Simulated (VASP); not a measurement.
Wanted: the native input for a VASP 6.6.1 run.

```yaml
Task: single point
Functional: r2SCAN
Potentials_or_basis: VASP PAW PBE potentials, release 64 (Zn, Se)
Cutoff: 550 eV
k_mesh: 9 × 9 × 8
Occupations: gaussian, width 0.02 eV
Spin: no spin polarisation
Dipole_correction: no
Further_INCAR_settings: ALGO = Normal; EDIFF = 1e-06; NBANDS = 16; ISYM = 0
```

The system is ZnSe.

```
Zn Se
1.0
     4.01479    0.00000    0.00000
    -2.00739    3.47691    0.00011
     0.00000    2.31804    3.26664
Zn Se
1 1
Direct
  0.99981 0.99963 0.00056
  0.25019 0.50037 0.24944
```

These files were run (other wordings do the same):

POSCAR

```
ZnSe
1.0
    4.0147875334      0.0000000000      0.0000000000
   -2.0073937667      3.4769079931      0.0001083404
    0.0000000000      2.3180402972      3.2666415218
Zn Se
1 1
Direct
   -0.0001871217     -0.0003742434      0.0005640995
    0.2501871217      0.5003742434      0.2494359005
```

INCAR.step1

```
SYSTEM = ZnSe
  ALGO = Normal
  EDIFF = 1E-5
  ENCUT = 550
  GGA = PE
  GGA_COMPAT = .False.
  ISMEAR = 0
  ISYM = 0
  LASPH = .True.
  LCHARG = .False.
  LREAL = .False.
  LWAVE = .True.
  NBANDS = 16
  NELM = 120
  PREC = Accurate
  SIGMA = 0.02
```

INCAR.step2

```
SYSTEM = ZnSe
  ALGO = Normal
  EDIFF = 1E-6
  ENCUT = 550
  GGA_COMPAT = .False.
  ISIF = 2
  ISMEAR = 0
  ISTART = 1
  ISYM = 0
  LASPH = .True.
  LCHARG = .False.
  LMIXTAU = .True.
  LREAL = .False.
  LWAVE = .False.
  METAGGA = R2SCAN
  NBANDS = 16
  NELM = 120
  PREC = Accurate
  SIGMA = 0.02
```

KPOINTS

```
k-points
0
Gamma
  9 9 8
  0 0 0
```

Potentials or basis: VASP PAW PBE potentials, release 64 (Zn, Se).

Command:

```sh
$ cat potpaw_PBE.64/Zn/POTCAR potpaw_PBE.64/Se/POTCAR > POTCAR
$ cp INCAR.step1 INCAR
$ mpirun -np 1 vasp_std > vasp.out
$ cp INCAR.step2 INCAR
$ mpirun -np 1 vasp_std > vasp.out
```

Results of the run:

* Pressure: -0.1 GPa
* Band gap on the k mesh: 1.85 eV

Caveat: the PAW data sets were made with another functional, which shifts forces and pressure a little.

Wall time 24 min on 1 thread of Oxide Virtual Turin-like Processor, on a shared host, peak memory 0.37 GiB.
